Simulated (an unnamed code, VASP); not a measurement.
## MgW: VASP beside the unnamed code

```
Mg W
1.0
    -0.40907    2.70576    0.00080
     0.00682   -0.00504    4.79425
     5.41236   -0.82138   -0.00314
Mg W
2 2
Direct
  0.99994 0.00000 0.50000
  0.99999 0.00000 0.00001
  0.49980 0.50003 0.24998
  0.50027 0.49997 0.75001
```

Change from the starting cell: cell x2, atoms moved at random (sigma 0.1 Å) and cell strained at random (1.5 %), then relaxed without symmetry.

Alike in both runs: functional PBE; k mesh 8 × 6 × 4; occupations gaussian, width 0.2 eV; no spin polarisation.

The unnamed code relaxed the structure, and its values are those at the end. VASP's run is a single point on that final structure, the one shown.

```csv
,VASP,unnamed code
version,VASP 6.6.1,unnamed code
potentials or method,"VASP PAW PBE potentials, release 64 (Mg, W_sv)","scalar-relativistic, plane waves, PAW"
plane-wave cutoff (eV),520,420
valence electrons in the cell,32,48
```

```csv
,VASP,unnamed code,unnamed code less VASP
gap on the k mesh at the Fermi level (eV),none,none,-
pressure (GPa),0.0,0.0,-0.07
```

A gap of «none» marks a metal or a gap that the smearing closes. The functional is the same, so the differences come from potentials, cutoffs and numerics. VASP's potentials hold 32 valence electrons a cell and the unnamed code's 48, so a difference there can come from the potentials and not from the codes.

Neither program's run includes spin-orbit coupling.

Cost of the runs:

- unnamed code: 185 s of wall time on 1 thread of an Intel Xeon Platinum 8488C (Sapphire Rapids), started by `dft run input.yaml --threads 1 --pin off --max-ram 2560MiB --backend cpu --events-out ev --progress --plain --runs-dir out`.

Each run was timed once on a host shared with other jobs, which can slow it. The unnamed code's time covers its whole relaxation, of 14 steps. The unnamed code was a development build. These times show the scale of the cost.
